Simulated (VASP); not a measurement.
Al: relaxation of cell and atoms with PBEsol

Al:

```
CELL_PARAMETERS angstrom
0.00000 2.02481 2.02481
2.02481 0.00000 2.02481
2.02481 2.02481 0.00000
ATOMIC_POSITIONS crystal
Al 0.00000 0.00000 0.00000
```

| Quantity | Value |
| --- | --- |
| Program | VASP 6.6.1 |
| Task | relaxation of cell and atoms |
| Functional | PBEsol |
| Potentials or basis | VASP PAW PBE potentials, release 64 (Al) |
| Cutoff | 600 eV |
| k mesh | 17 × 17 × 17 |
| Occupations | fermi-dirac, width 0.05 eV |
| Spin | no spin polarisation |
| Dipole correction | no |
| Further INCAR settings | ALGO = Normal; EDIFF = 1e-06; IBRION = 2; EDIFFG = -0.02; NSW = 80; ISIF = 3 |

| Item | Value |
| --- | --- |
| Relaxed volume | 16.19 Å³/atom |
| Relaxed cell | a = 2.839 Å, b = 2.839 Å, c = 2.839 Å, α = 60.00°, β = 60.00°, γ = 60.00° |
| Space group after relaxing (to 0.1 Å) | Fm-3m (No. 225) |
| Energy gained by relaxing | 2.6 meV/atom |
| Ionic steps | 3 |
| Pressure after relaxing | 0.0 GPa |
| Band gap on the k mesh | zero (an odd number of electrons rules out a gap without spin polarisation) |

The path:
| step | energy change (eV) | largest force (eV/Å) | pressure (GPa) | volume (Å³) |
| --- | --- | --- | --- | --- |
| 1 | 0.0000 | 0.0000 | -1.98 | 16.60 |
| 2 | -0.0026 | 0.0000 | 0.37 | 16.12 |
| 3 | -0.0026 | 0.0000 | 0.00 | 16.19 |

Final structure:
```
Al
1.0
     0.00000    2.00771    2.00771
     2.00771    0.00000    2.00771
     2.00771    2.00771    0.00000
Al
1
Direct
  0.00000 0.00000 0.00000
```

Levels at points of the mesh, in eV from the Fermi level:
```csv
k point,band 1,band 2,band 3,band 4,band 5
"(0.00, 0.00, 0.00)",-11.27,12.70,12.70,12.70,14.34
```

Run time: 26 s on 1 thread of Oxide Virtual Turin-like Processor, with other jobs on the host, peak memory 0.11 GiB.

Caveat: the PAW data sets were made with another functional, which shifts forces and pressure a little.
